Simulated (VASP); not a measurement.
Here is a VASP 6.6.1 calculation.

The input INCAR:

```
  PREC = Accurate
  ENCUT = 520
  EDIFF = 1E-6
  ISMEAR = 0
  SIGMA = 0.1
  LREAL = F
  LASPH = T
  NELM = 100
  ALGO = Fast
  ISIF = 2
  LWAVE = F
  LCHARG = F
  GGA = PS
  NBANDS = 27
```

The input KPOINTS:

```
Automatic mesh
0
Gamma
  16 16 16
```

POSCAR

```
FeNi3
1.0
   -1.7902313902      1.7902313902      3.5861709205
    1.7902313902     -1.7902313902      3.5861709205
    1.7902313902      1.7902313902     -3.5861709205
Fe Ni
1 3
Direct
    0.0000000000      0.0000000000      0.0000000000
    0.5000000000      0.5000000000      0.0000000000
    0.7500000000      0.2500000000      0.5000000000
    0.2500000000      0.7500000000      0.5000000000
```

Potentials or basis: VASP PAW PBE potentials, release 64 (Fe, Ni).

Command:

```bash
$ cat potpaw_PBE.64/Fe/POTCAR potpaw_PBE.64/Ni/POTCAR > POTCAR
$ mpirun -np 1 vasp_std > vasp.out
```

(1) Predict the band gap on the k mesh.

(2) Estimate the pressure.

Answers

(1) zero (bands 19 and 20 overlap by 0.60 eV).

(2) -22.7 GPa.

Caveat: the cell stands under tension; the PAW data sets were made with another functional, which shifts forces and pressure a little; the run has no spin polarisation.

Time and hardware: the PBEsol single point behind this (4 atoms in its input) took 6.8 min of wall time on one MPI rank of AMD EPYC 9R45 (Zen 5). The host was shared with other jobs, which can slow a run.
